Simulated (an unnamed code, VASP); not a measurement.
**One calculation of Te3MoPt, two programs**

File INCAR:

```
PREC = Accurate
ENCUT = 600
EDIFF = 1E-6
ISMEAR = 0
SIGMA = 0.1
LREAL = False
LASPH = True
NELM = 60
ALGO = Normal
ISIF = 3
LWAVE = False
LCHARG = False
GGA = PE
IBRION = 2
NSW = 100
EDIFFG = -0.01
```

The input KPOINTS:

```
regular mesh
0
Gamma
  10 10 6
```

File POSCAR:

```
Te3MoPt
1.0
    4.1319956668      0.0000000000      0.0000000000
    0.0000000000      4.1319956668      0.0000000000
    0.0000000000      0.0000000000      8.1032331179
Te Mo Pt
3 1 1
Direct
    0.5000000000      0.5000000000      0.0793436792
    0.0000000000      0.5000000000      0.5447317658
    0.5000000000      0.0000000000      0.5447317658
    0.5000000000      0.5000000000      0.7636521471
    0.0000000000      0.0000000000      0.9094406721
```

Input for the unnamed code:

```yaml
crystal:
  lattice:
    - [4.1319955928, 0.0, 0.0]
    - [0.0, 4.1319955928, 0.0]
    - [0.0, 0.0, 8.1032339321]
  atoms:
    - { symbol: Te, position: [0.5, 0.5, 0.0793436488] }
    - { symbol: Te, position: [0.0, 0.5, 0.5447317752] }
    - { symbol: Te, position: [0.5, 0.0, 0.5447317752] }
    - { symbol: Mo, position: [0.5, 0.5, 0.7636521458] }
    - { symbol: Pt, position: [0.0, 0.0, 0.909440685] }
basis:
  ecutwfc: 420
kpoints:
  mp_grid: { grid: [10, 10, 6] }
hamiltonian:
  xc: pbe
scf:
  occupations: { method: gaussian, width: 0.1 }
output:
  forces: true
  stress: true
  eigenvalues: true
relax:
  adjacent_minimum: "off"
  f_tol: 0.01
  max_steps: 80
  cell: { stress_tol: 0.05 }
```

Change from the starting cell: species swapped into the CeBPt3 type (P4mm, No. 99).

Alike in both runs: task relaxation of cell and atoms; functional PBE; k mesh 10 × 10 × 6; occupations gaussian, width 0.1 eV; no spin polarisation.

|  | VASP | unnamed code |
| --- | --- | --- |
| version | VASP 6.6.1 | unnamed code |
| potentials or method | VASP PAW PBE potentials, release 64 (Te, Mo_sv, Pt) | scalar-relativistic, plane waves, PAW |
| plane-wave cutoff (eV) | 600 | 420 |
| valence electrons in the cell | 42 | 80 |

The unnamed code gave:

```
gap on the k mesh at the Fermi level, each at its own relaxed structure (eV)  : none
relaxed volume (Å³/atom)                                                      : 28.34
relaxed length of the cell vector where the two differ most in proportion (Å) : 8.291
```

Question: Estimate VASP's values.

Answer: gap on the k mesh at the Fermi level, each at its own relaxed structure (eV): none; relaxed volume (Å³/atom): 28.10; relaxed length of the cell vector where the two differ most in proportion (Å): 8.221.

A gap of «none» marks a metal or a gap that the smearing closes. VASP's potentials hold 42 valence electrons a cell and the unnamed code's 80, so a difference there can come from the potentials and not from the codes.

Neither program's run includes spin-orbit coupling.

Run times:

|  | unnamed code | VASP |
| --- | --- | --- |
| wall time | 300 s | not given |
| run on | 1 thread | 1 core |
| processor | Intel Xeon Platinum 8375C (Ice Lake) | Intel Xeon 6975P-C (Granite Rapids) |
| launch command | `dft run input.yaml --threads 1 --pin off --max-ram 2560MiB --backend cpu --events-out ev --progress --plain --runs-dir out` | `mpirun -np 1 vasp_std > vasp.out` |

Each run was timed once on a host shared with other jobs, which can slow it. The unnamed code's time covers its whole relaxation, of 7 steps. The unnamed code was a development build.
